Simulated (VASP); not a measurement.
# Ta12HCN in VASP: single point with PBE+D3(BJ)

Aim: the single point of Ta12HCN with PBE+D3(BJ).

Program: VASP 6.6.1. These are calculated values, not measurements. Logs are shortened: lines on timing, memory, paths and dates and some standing lists are left out, and cuts for length are marked.

### Step 1. The cell of the first run

The cell holds a slab with vacuum, 15 atoms: a = 5.690 Å, b = 5.690 Å, c = 24.861 Å, α = 90.00°, β = 90.00°, γ = 109.47°.

### Step 2. Single point, PBE+D3(BJ)

Contents of INCAR:

```
SYSTEM = Ta12HCN
ALGO = Normal
DIPOL = 0.5 0.5 0.446
EDIFF = 1E-6
ENCUT = 520
GGA = PE
IDIPOL = 3
ISIF = 2
ISMEAR = 0
IVDW = 12
LASPH = .True.
LCHARG = .False.
LDIPOL = .True.
LREAL = Auto
LWAVE = .False.
NBANDS = 84
NELM = 80
PREC = Accurate
SIGMA = 0.1
```

Contents of KPOINTS:

```
k-points
0
Gamma
  4 4 1
  0 0 0
```

Contents of POSCAR:

```
Ta12HCN
1.0
    5.6896945745      0.0000000000      0.0000000000
   -1.8965648582      5.3642954887      0.0000000000
    0.0000000000      0.0000000000     24.8612161666
Ta C N H
12 1 1 1
Direct
    0.2500000000      0.2500000000      0.3217863497
    0.2500000000      0.7500000000      0.3217863497
    0.7500000000      0.2500000000      0.3217863497
    0.7500000000      0.7500000000      0.3217863497
    0.5001894499      0.5019856844      0.4128542533
    0.4991024740      0.0008975260      0.4123642940
    0.0002732101      0.4997267899      0.4132556393
   -0.0019856844     -0.0001894499      0.4128542533
    0.7468660187      0.7531339813      0.5066208083
    0.7412618993      0.2451791918      0.5066942899
    0.2548208082      0.7587381007      0.5066942899
    0.2389613921      0.2610386079      0.5042521255
    1.0631912366      0.4368087634      0.5655351711
    0.9169709406      0.5830290594      0.5555306800
    1.0968121886      0.4031878114      0.6079393546
```

Potentials or basis: VASP PAW PBE potentials, release 64 (Ta_pv, C, N, H).

Run with:

```sh
> cat potpaw_PBE.64/Ta_pv/POTCAR potpaw_PBE.64/C/POTCAR potpaw_PBE.64/N/POTCAR potpaw_PBE.64/H/POTCAR > POTCAR
> mpirun -np 1 vasp_std > vasp.out
```

OUTCAR:

```text
SYSTEM = Ta12HCN
   EDIFF = 1E-6
   ENCUT = 520
   GGA = PE
   ISIF = 2
   ISMEAR = 0
   IVDW = 12
   LASPH = .True.
   LREAL = Auto
   NELM = 80
   PREC = Accurate
 IVDW          = 12

 ion  position               nearest neighbor table
   1  0.250  0.250  0.322-   8 2.80   5 2.80   3 2.84   3 2.84   2 2.84   2 2.84   6 3.23   7 3.25
                             4 3.28   4 3.28
   2  0.250  0.750  0.322-   6 2.79   7 2.81   4 2.84   4 2.84   1 2.84   1 2.84   5 3.24   8 3.25
                             3 3.28   3 3.28
   3  0.750  0.250  0.322-   6 2.79   7 2.81   1 2.84   1 2.84   4 2.84   4 2.84   8 3.24   5 3.25
                             2 3.28   2 3.28
   4  0.750  0.750  0.322-   5 2.79   8 2.79   2 2.84   2 2.84   3 2.84   3 2.84   6 3.24   7 3.25
                             1 3.28   1 3.28
   5  0.500  0.502  0.413-   4 2.79   1 2.80  12 2.81   7 2.84   6 2.84   9 2.85   6 2.85   7 2.85
                             2 3.24   3 3.25   8 3.27  10 3.29   8 3.30  11 3.30
   6  0.499  0.001  0.412-   3 2.79   2 2.79  11 2.84  10 2.84   8 2.84   5 2.84   8 2.85   5 2.85
                             1 3.23   4 3.24   9 3.28   7 3.29   7 3.29  12 3.33
   7  0.000  0.500  0.413-   3 2.81   2 2.81   5 2.84   8 2.84   5 2.85   8 2.85  10 2.87  11 2.87
                            12 3.17   1 3.25   4 3.25   6 3.29   6 3.29   9 3.31
   8  0.998  1.000  0.413-   4 2.79   1 2.80  12 2.81   7 2.84   6 2.84   9 2.85   6 2.85   7 2.85
                             3 3.24   2 3.25   5 3.27  11 3.29   5 3.30  10 3.30
   9  0.747  0.753  0.507-  14 1.99  11 2.81  10 2.81   8 2.85   5 2.85  11 2.88  10 2.88   6 3.28
                            12 3.29  12 3.29   7 3.31
  10  0.741  0.245  0.507-  14 2.21  13 2.31  12 2.80   9 2.81   6 2.84   7 2.87   9 2.88  12 2.89
                            11 3.20   5 3.29   8 3.30  11 3.37
  11  0.255  0.759  0.507-  14 2.21  13 2.31  12 2.80   9 2.81   6 2.84   7 2.87   9 2.88  12 2.89
                            10 3.20   8 3.29   5 3.30  10 3.37
  12  0.239  0.261  0.504-  13 2.23  10 2.80  11 2.80   5 2.81   8 2.81  10 2.89  11 2.89   7 3.17
                             9 3.29   9 3.29   6 3.33
  13  0.063  0.437  0.566-  15 1.10  14 1.38  12 2.23  10 2.31  11 2.31
  14  0.917  0.583  0.556-  13 1.38   9 1.99  11 2.21  10 2.21
  15  0.097  0.403  0.608-  13 1.10

  LATTYP: Found a base centered orthorhombic cell.
 ALAT       =     6.5698933884
 B/A-ratio  =     1.4142135624
 C/A-ratio  =     3.7841125718

  Lattice vectors:

 A1 = (   5.6896945745,   0.0000000000,   0.0000000000)
 A2 = (  -1.8965648582,   5.3642954887,   0.0000000000)
 A3 = (   0.0000000000,   0.0000000000,  24.8612161666)

Analysis of symmetry for initial positions (statically):
=====================================================================
 Subroutine PRICEL returns:
 Original cell was already a primitive cell.

 Routine SETGRP: Setting up the symmetry group for a
 base centered orthorhombic supercell.

 Subroutine GETGRP returns: Found  2 space group operations
 (whereof  1 operations were pure point group operations)
 out of a pool of  8 trial point group operations.

The static configuration has the point symmetry C_1 .
 The point group associated with its full space group is C_1h.

Analysis of symmetry for dynamics (positions and initial velocities):
=====================================================================
 Subroutine PRICEL returns:
 Original cell was already a primitive cell.

 Routine SETGRP: Setting up the symmetry group for a
 base centered orthorhombic supercell.

 Subroutine GETGRP returns: Found  2 space group operations
 (whereof  1 operations were pure point group operations)
 out of a pool of  8 trial point group operations.

The dynamic configuration has the point symmetry C_1 .
 The point group associated with its full space group is C_1h.

 Subroutine INISYM returns: Found  2 space group operations
 (whereof  1 operations are pure point group operations),
 and found     1 'primitive' translations

----------------------------------------------------------------------------------------

                                     Primitive cell

  volume of cell :     758.7942

  direct lattice vectors                    reciprocal lattice vectors
     5.689694574  0.000000000  0.000000000     0.175756359  0.062139257  0.000000000
    -1.896564858  5.364295489  0.000000000     0.000000000  0.186417770  0.000000000
     0.000000000  0.000000000 24.861216167     0.000000000  0.000000000  0.040223294

  length of vectors
     5.689694574  5.689694575 24.861216167     0.186417770  0.186417770  0.040223294

  position of ions in fractional coordinates (direct lattice)
     0.250000000  0.250000000  0.321786350
     0.250000000  0.750000000  0.321786350
     0.750000000  0.250000000  0.321786350
     0.750000000  0.750000000  0.321786350
     0.500189450  0.501985684  0.412854253
     0.499102474  0.000897526  0.412364294
     0.000273210  0.499726790  0.413255639
     0.998014316  0.999810550  0.412854253
     0.746866019  0.753133981  0.506620808
     0.741261899  0.245179192  0.506694290
     0.254820808  0.758738101  0.506694290
     0.238961392  0.261038608  0.504252126
     0.063191237  0.436808763  0.565535171
     0.916970941  0.583029059  0.555530680
     0.096812189  0.403187811  0.607939355

  ion indices of the primitive-cell ions
   primitive index   ion index
                 1           1
                 2           2
                 3           3
                 4           4
                 5           5
                 6           6
                 7           7
                 8           8
                 9           9
                10          10
                11          11
                12          12
                13          13
                14          14
                15          15

----------------------------------------------------------------------------------------

 KPOINTS: k-points

Automatic generation of k-mesh.
 Grid dimensions read from file:
 generate k-points for:    4    4    1

 Generating k-lattice:

  Cartesian coordinates                     Fractional coordinates (reciprocal lattice)
     0.043939090  0.015534814  0.000000000     0.250000000  0.000000000  0.000000000
     0.000000000  0.046604442  0.000000000     0.000000000  0.250000000  0.000000000
     0.000000000  0.000000000  0.040223294     0.000000000  0.000000000  1.000000000

  Length of vectors
     0.046604442  0.046604442  0.040223294

  Shift w.r.t. Gamma in fractional coordinates (k-lattice)
     0.000000000  0.000000000  0.000000000

 Subroutine IBZKPT returns following result:
 ===========================================

 Found      7 irreducible k-points:

 Following reciprocal coordinates:
            Coordinates               Weight
  0.000000  0.000000  0.000000      1.000000
  0.250000  0.000000  0.000000      4.000000
  0.500000  0.000000  0.000000      2.000000
  0.250000  0.250000  0.000000      2.000000
  0.500000  0.250000  0.000000      4.000000
 -0.250000  0.250000  0.000000      2.000000
  0.500000  0.500000  0.000000      1.000000
   k-points           NKPTS =      7   k-points in BZ     NKDIM =      7   number of bands    NBANDS=     84
   number of dos      NEDOS =    301   number of ions     NIONS =     15
   total plane-waves  NPLWV = 338688
   dimension x,y,z NGX =    42 NGY =   42 NGZ =  192
   dimension x,y,z NGXF=    84 NGYF=   84 NGZF=  384
   ions per type =              12   1   1   1
   NGX,Y,Z   is equivalent  to a cutoff of  12.27, 12.27, 12.84 a.u.
   NGXF,Y,Z  is equivalent  to a cutoff of  24.54, 24.54, 25.68 a.u.
 SYSTEM =  Ta12HCN
   PREC   = accura    normal or accurate (medium, high low for compatibility)
   ISTART =      0    job   : 0-new  1-cont  2-samecut
   ICHARG =      2    charge: 1-file 2-atom 10-const
   ISPIN  =      1    spin polarized calculation?
   LNONCOLLINEAR =      F non collinear calculations
   LSORBIT =      F    spin-orbit coupling
   LASPH  =      T    aspherical Exc in radial PAW
   ENCUT  =  520.0 eV  38.22 Ry    6.18 a.u.  10.58 10.58 46.23*2*pi/ulx,y,z
   NELM   =     80;   NELMIN=  2; NELMDL= -5     # of ELM steps
   EDIFF  = 0.1E-05   stopping-criterion for ELM
   LREAL  =      T    real-space projection
   EDIFFG = 0.1E-04   stopping-criterion for IOM
   NSW    =      0    number of steps for IOM
   IBRION =     -1    ionic relax: 0-MD 1-quasi-New 2-CG
   NFREE  =      0    steps in history (QN), initial steepest desc. (CG)
   ISIF   =      2    stress and relaxation
   ISYM   =      2    0-nonsym 1-usesym 2-fastsym
   POTIM  = 0.5000    time-step for ionic-motion
   TEBEG  =    0.0;   TEEND  =   0.0 temperature during run
   PSTRESS=    0.0 pullay stress
   NELECT =     142.0000    total number of electrons
   NUPDOWN=      -1.0000    fix difference up-down
   EMIN   =  10.00;   EMAX   =-10.00  energy-range for DOS
   EFERMI =   0.00;   METHOD = LEGACY
   ISMEAR =     0;   SIGMA  =   0.10  broadening in eV -4-tet -1-fermi 0-gaus
   EFERMI_NEDOS =   21; number of points for ismear=-14 and -15
   IALGO  =     38    algorithm
   IMIX   =      4    mixing-type and parameters
     AMIX     =   0.40;   BMIX     =  1.00
     AMIX_MAG =   1.60;   BMIX_MAG =  1.00
  volume/ion in A,a.u.               =      50.59       341.37
  Fermi-wavevector in a.u.,A,eV,Ry     =   0.936403  1.769546 11.930284  0.876851
  Thomas-Fermi vector in A             =   2.063409
   LORBIT       =      0    0 simple, 1 ext, 2 COOP (PROOUT), +10 PAW based schemes
   GGA     = PE    functional components
   LHFCALC =     F    Hartree Fock is set to
   AEXX    =    0.0000 exact exchange contribution
   IVDW    =    12    specifies the selected vdW correction
   LEPSILON=     F    determine dielectric tensor
   LRPA    =     F    only Hartree local field effects (RPA)
 non-spin polarized calculation
 Gauss-broadening in eV      SIGMA  =   0.10
  energy-cutoff  :      520.00
  volume of cell :      758.79
 maximum number of plane-waves:     20489
   NGX = 21   NGY = 21   NGZ = 93

 dipolmoment           0.000000      0.000000      0.024322 electrons x Angstroem

 number of electron     142.0000010 magnetization

 dipolmoment           0.000000      0.000000     -0.103394 electrons x Angstroem

 Free energy of the ion-electron system (eV)
  ---------------------------------------------------
  ext. energy  EPLUGINS =         0.00000000
  ---------------------------------------------------
  free energy    TOTEN  =      -156.70681053 eV

  energy without entropy =     -156.62524637  energy(sigma->0) =     -156.66602845

 E-fermi :  -1.2476     XC(G=0):  -4.6086

 val. band max:       -1.2564564685   @ k =   0.2500   0.2500   0.0000
 cond. band min:      -1.2435242933   @ k =   0.2500   0.0000   0.0000
 fundamental gap:      0.0129321753
 Fermi energy:        -1.2475918696

 k-point     1 :       0.0000    0.0000    0.0000
  band No.  band energies     occupation
      1     -35.9831      2.00000
      2     -35.8125      2.00000
      3     -35.8009      2.00000
      4     -35.7503      2.00000
      5     -35.7201      2.00000
      6     -35.7113      2.00000
[... 591 lines left out ...]
     82       0.4902      0.00000
     83       0.5666      0.00000
 [bands above 83 left out]

------------------------ aborting loop because EDIFF is reached ----------------------------------------

 vacuum level on the upper side and lower side of the slab       (xc-potential included)        -0.401         0.207

 Edisp (eV)   -5.57874

 E8    (eV) :    -2.9774

  FORCE on cell =-STRESS in cart. coord.  units (eV):
  Direction    XX          YY          ZZ          XY          YZ          ZX
  --------------------------------------------------------------------------------------
  -------------------------------------------------------------------------------------
  Total      -6.36342    -7.27577     0.08527    -1.29026    -0.01920     0.02716
  in kB     -13.43623   -15.36264     0.18004    -2.72436    -0.04055     0.05734
  external pressure =       -9.54 kB  Pullay stress =        0.00 kB

 VOLUME and BASIS-vectors are now :
 -----------------------------------------------------------------------------
  energy-cutoff  :      520.00
  volume of cell :      758.79
      direct lattice vectors                 reciprocal lattice vectors
     5.689694574  0.000000000  0.000000000     0.175756359  0.062139257  0.000000000
    -1.896564858  5.364295489  0.000000000     0.000000000  0.186417770  0.000000000
     0.000000000  0.000000000 24.861216167     0.000000000  0.000000000  0.040223294

 POSITION                                       TOTAL-FORCE (eV/Angst)
 -----------------------------------------------------------------------------------
      0.94828      1.34107      8.00000         0.069041     -0.048820      0.088968
     -0.00000      4.02322      8.00000        -0.084105      0.022648     -0.103283
      3.79313      1.34107      8.00000        -0.049388      0.071745     -0.103283
      2.84485      4.02322      8.00000         0.060837     -0.043018      0.097062
      1.89388      2.69280     10.26406         0.002338      0.002070      0.000029
      2.83804      0.00481     10.25188         0.009773     -0.006910      0.001506
     -0.94621      2.68068     10.27404         0.001667     -0.001179      0.001488
      3.78219      5.36328     10.26406        -0.001172     -0.002894      0.000029
      2.82107      4.04003     12.59521        -0.028202      0.019942     -0.005063
      3.75256      1.31521     12.59704        -0.015310     -0.023661     -0.018107
      0.01086      4.07010     12.59704         0.017205      0.022322     -0.018107
      0.86454      1.40029     12.53632         0.010665     -0.007541     -0.015341
     -0.46890      2.34317     14.05989         0.036448     -0.025772      0.025611
      4.11153      3.12754     13.81117        -0.042508      0.030057      0.025374
     -0.21384      2.16282     15.11411         0.012712     -0.008989      0.023119
 -----------------------------------------------------------------------------------
    total drift:                               -0.006397      0.004523     -0.002941

  FREE ENERGIE OF THE ION-ELECTRON SYSTEM (eV)
  ---------------------------------------------------
  free  energy   TOTEN  =      -162.2855469235 eV

  energy  without entropy=     -162.2039827602  energy(sigma->0) =     -162.24476484

 vacuum level on the upper side and lower side of the slab         2.829         3.443
```

It took 30 min on 1 thread of Intel Xeon Platinum 8259CL at 2.50GHz (Skylake/Cascade Lake), shared host; peak memory 0.86 GiB.

Results:

```yaml
Free_energy: -162.2855 eV
Largest_force: 0.135 eV/Å
Band_gap_on_the_k_mesh: zero (bands 71 and 72 overlap by 0.73 eV)
Dispersion_energy_per_atom: -0.372 eV
```

Forces in eV/Å, atoms in the order of the input:
```
Ta   0.069 -0.049  0.089
Ta  -0.084  0.023 -0.103
Ta  -0.049  0.072 -0.103
Ta   0.061 -0.043  0.097
Ta   0.002  0.002  0.000
Ta   0.010 -0.007  0.002
Ta   0.002 -0.001  0.001
Ta  -0.001 -0.003  0.000
Ta  -0.028  0.020 -0.005
Ta  -0.015 -0.024 -0.018
Ta   0.017  0.022 -0.018
Ta   0.011 -0.008 -0.015
C    0.036 -0.026  0.026
N   -0.043  0.030  0.025
H    0.013 -0.009  0.023
```

Levels at points of the mesh, in eV from the Fermi level:
| k point | band 69 | band 70 | band 71 | band 72 | band 73 | band 74 |
| --- | --- | --- | --- | --- | --- | --- |
| (0.00, 0.00, 0.00) | -0.07 | 0.30 | 0.46 | 0.70 | 1.05 | 1.18 |
| (0.50, 0.00, 0.00) | -0.50 | -0.45 | -0.41 | -0.27 | -0.04 | 0.08 |
| (0.50, 0.50, 0.00) | -0.10 | -0.08 | -0.05 | 0.08 | 0.20 | 0.21 |

Caveat: spin-orbit coupling is left out, which moves the levels of the heavy elements.
